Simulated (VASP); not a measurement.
Runs of VASP 6.6.1 on YHSe. The structure is that of space group P-6m2 (No. 187), or close to it. The cells are those of the table. 

```csv
cell,gap on the mesh (eV),pressure (GPa)
"a = 3.801, b = 3.801, c = 3.934 Å, angles 90.0, 90.0, 120.0°, 3 atoms",(a),1.5
"a = 3.762, b = 3.762, c = 3.966 Å, angles 90.0, 90.0, 120.0°, 3 atoms",2.45,2.7
"a = 3.820, b = 3.820, c = 3.931 Å, angles 90.0, 90.0, 120.0°, 3 atoms",(c),(b)
"a = 3.839, b = 3.839, c = 3.919 Å, angles 90.0, 90.0, 120.0°, 3 atoms",2.07,(d)
"a = 3.858, b = 3.858, c = 3.907 Å, angles 90.0, 90.0, 120.0°, 3 atoms",1.99,-0.6
"a = 3.916, b = 3.916, c = 3.892 Å, angles 90.0, 90.0, 120.0°, 3 atoms",1.79,-2.7
"a = 3.877, b = 3.877, c = 3.895 Å, angles 90.0, 90.0, 120.0°, 3 atoms",1.90,-1.2
```

Alike in all rows: task single point; level r2SCAN; potentials or basis VASP PAW PBE potentials, release 64 (Y_sv, H, Se); no spin polarisation; k mesh 8 × 8 × 6; cutoff (eV) 550; smearing gaussian 0.01 eV.

**Question.** Estimate the missing entries.

**Answer.** (a) 2.23; (b) 0.6; (c) 2.16; (d) 0.0.

Caveats: the PAW data sets were made with another functional, which shifts forces and pressure a little; the stress differs along the axes, from -1 to 4 GPa (at least some runs).

A k mesh can miss the band edges, and the runs leave out spin-orbit coupling on Se, Y.

Timing: 7 timed runs behind this (r2SCAN single point; inputs of 3 atoms) took 2.2 to 4.7 min of wall time each (median 3.4 min), on one MPI rank of Intel Xeon (Emerald Rapids) or Intel Xeon 8481C. Launch command: `mpirun -np 1 vasp_std > vasp.out`. The hosts were shared with other jobs.
